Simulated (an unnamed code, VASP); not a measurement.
**Two plane-wave programs on SnTeS**

File POSCAR:

```
SnTeS
1.0
    3.8970270274      0.0000000000      0.0000000000
   -1.9485135137      3.3749244050      0.0000000000
    0.0000000000      0.0000000000     30.1487448496
Sn S Te
1 1 1
Direct
    0.0000000000      0.0000000000      0.3031133519
    0.3333333333      0.6666666667      0.3496326583
    0.6666666667      0.3333333333      0.2428136602
```

The input INCAR.step1:

```
SYSTEM = SnTeS
PREC = Accurate
ENCUT = 520
EDIFF = 1E-5
ISMEAR = -1
SIGMA = 0.02
LREAL = .False.
LASPH = .True.
NELM = 60
ALGO = Normal
ISIF = 2
LWAVE = .True.
LCHARG = .False.
LDIPOL = .True.
IDIPOL = 3
DIPOL = 0.5 0.5 0.299
GGA = PE
NBANDS = 20
```

Contents of INCAR.step2:

```
SYSTEM = SnTeS
PREC = Accurate
ENCUT = 520
EDIFF = 1E-6
ISMEAR = -1
SIGMA = 0.02
LREAL = .False.
LASPH = .True.
NELM = 60
ALGO = Normal
ISIF = 2
LWAVE = .False.
LCHARG = .False.
LDIPOL = .True.
IDIPOL = 3
DIPOL = 0.5 0.5 0.299
GGA = PE
LHFCALC = .True.
HFSCREEN = 0.2079
PRECFOCK = Normal
ISTART = 1
NBANDS = 20
```

File KPOINTS:

```
Automatic mesh
0
Gamma
  6 6 1
  0 0 0
```

Input for the unnamed code:

```yaml
crystal:
  lattice:
    - [3.8970270274, 0.0, 0.0]
    - [-1.9485135137, 3.374924405, 0.0]
    - [0.0, 0.0, 30.1487448496]
  atoms:
    - { symbol: Sn, position: [0.0, 0.0, 0.3031133519] }
    - { symbol: S, position: [0.3333333333, 0.6666666667, 0.3496326583] }
    - { symbol: Te, position: [0.6666666667, 0.3333333333, 0.2428136602] }
  periodic: [true, true, false]
kpoints:
  mp_grid: { grid: [6, 6, 1] }
  band_path:
    path: [[0.0, 0.0, 0.0], [0.5, 0.0, 0.0], [0.3333333333, 0.3333333333, 0.0]]
    npoints: 1
hamiltonian:
  xc: hse06
scf:
  occupations: { method: fermi_dirac, width: 0.02 }
  n_extra_bands: 4
output:
  forces: true
  stress: true
  eigenvalues: true
```

Alike in both runs: task single point; functional HSE06; k mesh 6 × 6 × 1; occupations fermi-dirac, width 0.02 eV; no spin polarisation.

|  | VASP | unnamed code |
| --- | --- | --- |
| version | VASP 6.6.1 | unnamed code |
| potentials or method | VASP PAW PBE potentials, release 64 (Sn_d, S, Te) | plane waves, PAW |
| plane-wave cutoff (eV) | 520 | 420 |
| valence electrons in the cell | 26 | 36 |

```tsv
	VASP	unnamed code	unnamed code less VASP
rms of the force components (eV/Å)	0.155	0.143	-0.0126
```

Atom by atom the forces differ by 0.013 eV/Å (rms over components). VASP's potentials hold 26 valence electrons a cell and the unnamed code's 36, so a difference there can come from the potentials and not from the codes. The unnamed code's warnings: stress exchange threshold loose, stress scf threshold loose.

Spin-orbit coupling is off throughout.
